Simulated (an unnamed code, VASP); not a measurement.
**One calculation of BP, two programs**

Contents of INCAR:

```
SYSTEM = BP
PREC     = Accurate       ! precision mode
ENCUT    = 450            ! plane-wave cutoff, eV
EDIFF    = 1E-7           ! SCF threshold, eV
ISMEAR   = 0              ! smearing method
SIGMA    = 0.02           ! smearing width, eV
LREAL    = .FALSE.        ! projectors in reciprocal space
LASPH    = .TRUE.         ! aspherical terms in the spheres
NELM     = 120            ! most SCF steps
ALGO     = Normal         ! electronic algorithm
ISIF     = 2              ! what is computed and relaxed
LWAVE    = .FALSE.        ! write WAVECAR
LCHARG   = .FALSE.        ! write CHGCAR
LDIPOL   = .TRUE.       
IDIPOL   = 3            
DIPOL    = 0.5 0.5 0.500
GGA      = PE             ! functional
IVDW     = 12             ! dispersion correction
IBRION   = 2              ! ionic algorithm
NSW      = 60             ! ionic steps
EDIFFG   = -0.01          ! ionic threshold
GGA_COMPAT= .FALSE.      
NELMIN   = 4            
NELMDL   = -8
```

KPOINTS

```
Automatic mesh
0
G
  12 12 1
  0 0 0
```

The input POSCAR:

```
BP
1.0
    3.2701026708      0.0000000000      0.0000000000
   -1.6350513354      2.8319919859      0.0000000000
    0.0000000000      0.0000000000     28.0000000000
B P
1 1
Direct
    0.3333333333      0.6666666667      0.5000000000
    0.6666666667      0.3333333333      0.5000000000
```

Input for the unnamed code:

```yaml
crystal:
  lattice:
    - [3.2701026708, 0.0, 0.0]
    - [-1.6350513354, 2.8319919859, 0.0]
    - [0.0, 0.0, 28.0]
  atoms:
    - { symbol: B, position: [0.3333333333, 0.6666666667, 0.5] }
    - { symbol: P, position: [0.6666666667, 0.3333333333, 0.5] }
  periodic: [true, true, false]
basis:
  ecutwfc: 420
kpoints:
  mp_grid: { grid: [12, 12, 1] }
  band_path:
    path:
      - [0, 0, 0]
      - [0.5, 0, 0]
      - [0.333333333333, 0.333333333333, 0]
      - [0, 0, 0]
    npoints: 8
hamiltonian:
  xc: pbe
  dispersion: d3bj
scf:
  occupations: { method: gaussian, width: 0.02 }
output:
  forces: true
  stress: true
  eigenvalues: true
relax:
  adjacent_minimum: "off"
  f_tol: 0.01
  max_steps: 40
```

Change from the starting cell: biaxial strain +0.020, atoms relaxed.

Alike in both runs: task relaxation of the atoms; functional PBE; dispersion D3(BJ); k mesh 12 × 12 × 1; occupations gaussian, width 0.02 eV; no spin polarisation.

```csv
,VASP,unnamed code
version,VASP 6.6.1,unnamed code
potentials or method,"VASP PAW PBE potentials, release 64 (B, P)","scalar-relativistic, plane waves, PAW"
plane-wave cutoff (eV),450,420
valence electrons in the cell,8,8
```

|  | VASP | unnamed code | unnamed code less VASP |
| --- | --- | --- | --- |
| gap on the k mesh at the Fermi level, each at its own relaxed structure (eV) | 0.96 | 0.95 | -0.010 |

The unnamed code's warnings: stress scf threshold loose.

Noted on VASP's run: the relaxation stopped at its first step, so nothing moved.
